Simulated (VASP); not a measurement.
# Al5Ni3Pd2 (P4/mmm) in VASP: a series of runs

Runs on Al5Ni3Pd2. Level: PBE. Tasks: single point.

Everything below comes from runs of VASP 6.6.1. Logs are shortened: lines on timing, memory, paths and dates and some standing lists are left out, and cuts for length are marked.

## (1) The cell of the first run

It takes space group P4/mmm (No. 123, tetragonal). The conventional cell has a = 2.944 Å, b = 2.944 Å, c = 15.111 Å, α = 90.00°, β = 90.00°, γ = 90.00°. Al (site symmetry 4mm) has 4 Ni at 2.52 Å and 4 Pd at 2.66 Å and 6 Al at 2.83 to 3.31 Å within 3.4 Å. Al (site symmetry 4/mmm) has 8 Pd at 2.66 Å and 6 Al at 2.94 to 3.31 Å within 3.5 Å. Within 3.3 Å of Al (site symmetry 4mm) lie 8 Ni at 2.52 Å and 6 Al at 2.83 to 2.94 Å. Within 3.3 Å of Ni (site symmetry 4mm) lie 8 Al at 2.52 Å and 5 Ni at 2.83 to 2.94 Å and 1 Pd at 3.07 Å. Ni (site symmetry 4/mmm) has 8 Al at 2.52 Å and 6 Ni at 2.83 to 2.94 Å within 3.3 Å. Within 3.5 Å of Pd (site symmetry 4mm) lie 8 Al at 2.66 Å and 5 Pd at 2.94 to 3.31 Å and 1 Ni at 3.07 Å.

## (2) Single point, PBE

Contents of INCAR:

```
  PREC = Accurate
  ENCUT = 600
  EDIFF = 1E-6
  ISMEAR = 0
  SIGMA = 0.2
  LREAL = F
  LASPH = T
  NELM = 120
  ALGO = Normal
  ISIF = 2
  LWAVE = F
  LCHARG = T
  GGA = PE
  LELF = T
  LVHAR = T
  NBANDS = 44
  GGA_COMPAT = F
```

Contents of KPOINTS:

```
Automatic mesh
0
Gamma
  8 8 2
```

Contents of POSCAR:

```
Al5Ni3Pd2
1.0
    2.9441981112      0.0000000000      0.0000000000
    0.0000000000      2.9441981112      0.0000000000
    0.0000000000      0.0000000000     15.1114322942
Al Ni Pd
5 3 2
Direct
    0.5000000000      0.5000000000      0.7809809358
    0.5000000000      0.5000000000      0.0000000000
    0.5000000000      0.5000000000      0.2190190642
    0.5000000000      0.5000000000      0.4061089004
    0.5000000000      0.5000000000      0.5938910996
    0.0000000000      0.0000000000      0.6874649966
    0.0000000000      0.0000000000      0.3125350034
    0.0000000000      0.0000000000      0.5000000000
    0.0000000000      0.0000000000      0.8906036068
    0.0000000000      0.0000000000      0.1093963932
```

Potentials or basis: VASP PAW PBE potentials, release 64 (Al, Ni, Pd).

Launch:

```
cat potpaw_PBE.64/Al/POTCAR potpaw_PBE.64/Ni/POTCAR potpaw_PBE.64/Pd/POTCAR > POTCAR
mpirun -np 1 vasp_std > vasp.out
```

OUTCAR:

```text
PREC = Accurate
   ENCUT = 600
   EDIFF = 1E-6
   ISMEAR = 0
   LREAL = F
   LASPH = T
   NELM = 120
   ISIF = 2
   GGA = PE

 ion  position               nearest neighbor table
   1  0.500  0.500  0.781-   6 2.52   6 2.52   6 2.52   6 2.52   9 2.66   9 2.66   9 2.66   9 2.66
                             5 2.83   2 3.31
   2  0.500  0.500  0.000-   9 2.66  10 2.66   9 2.66  10 2.66   9 2.66  10 2.66   9 2.66  10 2.66
                             1 3.31   3 3.31
   3  0.500  0.500  0.219-   7 2.52   7 2.52   7 2.52   7 2.52  10 2.66  10 2.66  10 2.66  10 2.66
                             4 2.83   2 3.31
   4  0.500  0.500  0.406-   7 2.52   7 2.52   7 2.52   7 2.52   8 2.52   8 2.52   8 2.52   8 2.52
                             3 2.83   5 2.84
   5  0.500  0.500  0.594-   6 2.52   6 2.52   6 2.52   6 2.52   8 2.52   8 2.52   8 2.52   8 2.52
                             1 2.83   4 2.84
   6  0.000  0.000  0.687-   1 2.52   1 2.52   1 2.52   1 2.52   5 2.52   5 2.52   5 2.52   5 2.52
                             8 2.83   9 3.07
   7  0.000  0.000  0.313-   3 2.52   3 2.52   3 2.52   3 2.52   4 2.52   4 2.52   4 2.52   4 2.52
                             8 2.83  10 3.07
   8  0.000  0.000  0.500-   4 2.52   5 2.52   4 2.52   5 2.52   4 2.52   5 2.52   4 2.52   5 2.52
                             6 2.83   7 2.83
   9  0.000  0.000  0.891-   2 2.66   2 2.66   2 2.66   2 2.66   1 2.66   1 2.66   1 2.66   1 2.66
                             6 3.07  10 3.31
  10  0.000  0.000  0.109-   2 2.66   2 2.66   2 2.66   2 2.66   3 2.66   3 2.66   3 2.66   3 2.66
                             7 3.07   9 3.31

  LATTYP: Found a simple tetragonal cell.
 ALAT       =     2.9441981112
 C/A-ratio  =     5.1326139490

  Lattice vectors:

 A1 = (   2.9441981112,   0.0000000000,   0.0000000000)
 A2 = (   0.0000000000,   2.9441981112,   0.0000000000)
 A3 = (   0.0000000000,   0.0000000000,  15.1114322942)

Analysis of symmetry for initial positions (statically):
=====================================================================
 Subroutine PRICEL returns:
 Original cell was already a primitive cell.

 Routine SETGRP: Setting up the symmetry group for a
 simple tetragonal supercell.

 Subroutine GETGRP returns: Found 16 space group operations
 (whereof 16 operations were pure point group operations)
 out of a pool of 16 trial point group operations.

The static configuration has the point symmetry D_4h.

Analysis of symmetry for dynamics (positions and initial velocities):
=====================================================================
 Subroutine PRICEL returns:
 Original cell was already a primitive cell.

 Routine SETGRP: Setting up the symmetry group for a
 simple tetragonal supercell.

 Subroutine GETGRP returns: Found 16 space group operations
 (whereof 16 operations were pure point group operations)
 out of a pool of 16 trial point group operations.

The dynamic configuration has the point symmetry D_4h.

 Subroutine INISYM returns: Found 16 space group operations
 (whereof 16 operations are pure point group operations),
 and found     1 'primitive' translations

----------------------------------------------------------------------------------------

                                     Primitive cell

  volume of cell :     130.9905

  direct lattice vectors                    reciprocal lattice vectors
     2.944198111  0.000000000  0.000000000     0.339651057  0.000000000  0.000000000
     0.000000000  2.944198111  0.000000000     0.000000000  0.339651057  0.000000000
     0.000000000  0.000000000 15.111432294     0.000000000  0.000000000  0.066175064

  length of vectors
     2.944198111  2.944198111 15.111432294     0.339651057  0.339651057  0.066175064

  position of ions in fractional coordinates (direct lattice)
     0.500000000  0.500000000  0.780980936
     0.500000000  0.500000000  0.000000000
     0.500000000  0.500000000  0.219019064
     0.500000000  0.500000000  0.406108900
     0.500000000  0.500000000  0.593891100
     0.000000000  0.000000000  0.687464997
     0.000000000  0.000000000  0.312535003
     0.000000000  0.000000000  0.500000000
     0.000000000  0.000000000  0.890603607
     0.000000000  0.000000000  0.109396393

  ion indices of the primitive-cell ions
   primitive index   ion index
                 1           1
                 2           2
                 3           3
                 4           4
                 5           5
                 6           6
                 7           7
                 8           8
                 9           9
                10          10

----------------------------------------------------------------------------------------

 KPOINTS: Automatic mesh

Automatic generation of k-mesh.
 Grid dimensions read from file:
 generate k-points for:    8    8    2

 Generating k-lattice:

  Cartesian coordinates                     Fractional coordinates (reciprocal lattice)
     0.042456382  0.000000000  0.000000000     0.125000000  0.000000000  0.000000000
     0.000000000  0.042456382  0.000000000     0.000000000  0.125000000  0.000000000
     0.000000000  0.000000000  0.033087532     0.000000000  0.000000000  0.500000000

  Length of vectors
     0.042456382  0.042456382  0.033087532

  Shift w.r.t. Gamma in fractional coordinates (k-lattice)
     0.000000000  0.000000000  0.000000000

 Subroutine IBZKPT returns following result:
 ===========================================

 Found     30 irreducible k-points:

 Following reciprocal coordinates:
            Coordinates               Weight
  0.000000  0.000000  0.000000      1.000000
  0.125000  0.000000  0.000000      4.000000
  0.250000  0.000000  0.000000      4.000000
  0.375000  0.000000  0.000000      4.000000
  0.500000  0.000000  0.000000      2.000000
  0.125000  0.125000  0.000000      4.000000
[... 16 lines left out ...]
  0.375000  0.125000  0.500000      8.000000
  0.500000  0.125000  0.500000      4.000000
 [... further k-points ...]
   k-points           NKPTS =     30   k-points in BZ     NKDIM =     30   number of bands    NBANDS=     44
   number of dos      NEDOS =    301   number of ions     NIONS =     10
   total plane-waves  NPLWV =  72576
   dimension x,y,z NGX =    24 NGY =   24 NGZ =  126
   dimension x,y,z NGXF=    48 NGYF=   48 NGZF=  252
   ions per type =               5   3   2
   NGX,Y,Z   is equivalent  to a cutoff of  13.55, 13.55, 13.86 a.u.
   NGXF,Y,Z  is equivalent  to a cutoff of  27.10, 27.10, 27.72 a.u.
 SYSTEM =  unknown system
   PREC   = accura    normal or accurate (medium, high low for compatibility)
   ISTART =      0    job   : 0-new  1-cont  2-samecut
   ICHARG =      2    charge: 1-file 2-atom 10-const
   ISPIN  =      1    spin polarized calculation?
   LNONCOLLINEAR =      F non collinear calculations
   LSORBIT =      F    spin-orbit coupling
   LASPH  =      T    aspherical Exc in radial PAW
   ENCUT  =  600.0 eV  44.10 Ry    6.64 a.u.   5.88  5.88 30.18*2*pi/ulx,y,z
   NELM   =    120;   NELMIN=  2; NELMDL= -5     # of ELM steps
   EDIFF  = 0.1E-05   stopping-criterion for ELM
   LREAL  =      F    real-space projection
   EDIFFG = 0.1E-04   stopping-criterion for IOM
   NSW    =      0    number of steps for IOM
   IBRION =     -1    ionic relax: 0-MD 1-quasi-New 2-CG
   NFREE  =      0    steps in history (QN), initial steepest desc. (CG)
   ISIF   =      2    stress and relaxation
   ISYM   =      2    0-nonsym 1-usesym 2-fastsym
   POTIM  = 0.5000    time-step for ionic-motion
   TEBEG  =    0.0;   TEEND  =   0.0 temperature during run
   PSTRESS=    0.0 pullay stress
   NELECT =      65.0000    total number of electrons
   NUPDOWN=      -1.0000    fix difference up-down
   EMIN   =  10.00;   EMAX   =-10.00  energy-range for DOS
   EFERMI =   0.00;   METHOD = LEGACY
   ISMEAR =     0;   SIGMA  =   0.20  broadening in eV -4-tet -1-fermi 0-gaus
   EFERMI_NEDOS =   21; number of points for ismear=-14 and -15
   IALGO  =     38    algorithm
   IMIX   =      4    mixing-type and parameters
     AMIX     =   0.40;   BMIX     =  1.00
     AMIX_MAG =   1.60;   BMIX_MAG =  1.00
  volume/ion in A,a.u.               =      13.10        88.40
  Fermi-wavevector in a.u.,A,eV,Ry     =   1.296083  2.449241 22.855480  1.679830
  Thomas-Fermi vector in A             =   2.427562
   LORBIT       =      0    0 simple, 1 ext, 2 COOP (PROOUT), +10 PAW based schemes
   GGA     = PE    functional components
   LHFCALC =     F    Hartree Fock is set to
   AEXX    =    0.0000 exact exchange contribution
   IVDW    =     0    specifies the selected vdW correction
   LEPSILON=     F    determine dielectric tensor
   LRPA    =     F    only Hartree local field effects (RPA)
 non-spin polarized calculation
 Gauss-broadening in eV      SIGMA  =   0.20
  energy-cutoff  :      600.00
  volume of cell :      130.99
 maximum number of plane-waves:      4440
 NGX is ok and might be reduce to    24
   NGX = 11   NGY = 11   NGZ = 61

 number of electron      64.9999998 magnetization

 Free energy of the ion-electron system (eV)
  ---------------------------------------------------
  ext. energy  EPLUGINS =         0.00000000
  ---------------------------------------------------
  free energy    TOTEN  =       -52.93798123 eV

  energy without entropy =      -52.86354182  energy(sigma->0) =      -52.90076152

 E-fermi :  10.0039     XC(G=0): -11.9698

 val. band max:       10.0025434157   @ k =   0.2500   0.2500   0.0000
 cond. band min:      10.0406758238   @ k =   0.3750   0.2500   0.5000
 fundamental gap:      0.0381324082
 Fermi energy:        10.0038939434

 k-point     1 :       0.0000    0.0000    0.0000
  band No.  band energies     occupation
      1      -0.7977      2.00000
      2      -0.1272      2.00000
      3       0.0345      2.00000
      4       1.7434      2.00000
      5       2.0185      2.00000
      6       4.2660      2.00000
[... 36 lines left out ...]
     43      17.8742      0.00000
     44      17.9715      0.00000
[... 1040 lines left out ...]
      4       3.7174      2.00000
      5       3.7760      2.00000
      6       3.9538      2.00000
[... 36 lines left out ...]
     43      16.5349      0.00000
     44      17.7066      0.00000

 [... further k-points ...]

------------------------ aborting loop because EDIFF is reached ----------------------------------------

  FORCE on cell =-STRESS in cart. coord.  units (eV):
  Direction    XX          YY          ZZ          XY          YZ          ZX
  --------------------------------------------------------------------------------------
  -------------------------------------------------------------------------------------
  Total        0.2616584      0.2616584     -0.5998749      0.0000000     -0.0000000      0.0000000
  in kB        3.2004095      3.2004095     -7.3372204      0.0000000     -0.0000000      0.0000000
  external PRESSURE =      -0.3121338 kB  Pullay stress =       0.0000000 kB

 VOLUME and BASIS-vectors are now :
 -----------------------------------------------------------------------------
  energy-cutoff  :      600.00
  volume of cell :      130.99
      direct lattice vectors                 reciprocal lattice vectors
     2.944198111  0.000000000  0.000000000     0.339651057  0.000000000  0.000000000
     0.000000000  2.944198111  0.000000000     0.000000000  0.339651057  0.000000000
     0.000000000  0.000000000 15.111432294     0.000000000  0.000000000  0.066175064

 POSITION                                       TOTAL-FORCE (eV/Angst)
 -----------------------------------------------------------------------------------
      1.47210      1.47210     11.80174         0.000000     -0.000000      0.000842
      1.47210      1.47210      0.00000         0.000000     -0.000000      0.000000
      1.47210      1.47210      3.30969         0.000000      0.000000     -0.000842
      1.47210      1.47210      6.13689         0.000000      0.000000     -0.000554
      1.47210      1.47210      8.97455         0.000000     -0.000000      0.000554
      0.00000      0.00000     10.38858        -0.000000     -0.000000     -0.013055
      0.00000      0.00000      4.72285         0.000000     -0.000000      0.013055
      0.00000      0.00000      7.55572         0.000000     -0.000000      0.000000
      0.00000      0.00000     13.45830         0.000000      0.000000     -0.000092
      0.00000      0.00000      1.65314        -0.000000      0.000000      0.000092
 -----------------------------------------------------------------------------------
    total drift:                               -0.000000      0.000000      0.000000

  FREE ENERGIE OF THE ION-ELECTRON SYSTEM (eV)
  ---------------------------------------------------
  free  energy   TOTEN  =       -52.9379812274 eV

  energy  without entropy=      -52.8635418189  energy(sigma->0) =      -52.90076152
```

It took 8.8 min on 1 thread of Oxide Virtual Turin-like, shared host; peak memory 0.34 GiB.

Results:

```yaml
Free_energy: -52.9380 eV
Pressure: 0.0 GPa
Largest_force: 0.013 eV/Å
Band_gap_on_the_k_mesh: zero (an odd number of electrons rules out a gap without spin polarisation)
```

Forces in eV/Å, atoms in the order of the input:
```
Al   0.000  0.000  0.001
Al   0.000  0.000  0.000
Al   0.000  0.000 -0.001
Al   0.000  0.000 -0.001
Al   0.000  0.000  0.001
Ni   0.000  0.000 -0.013
Ni   0.000  0.000  0.013
Ni   0.000  0.000  0.000
Pd   0.000  0.000  0.000
Pd   0.000  0.000  0.000
```

Spin polarisation is off, so any magnetic state and its effect on volume and gap are missing.

[end of part 1 of 2]

The gap in the log of VASP goes by the Fermi energy; the results here count the filled bands.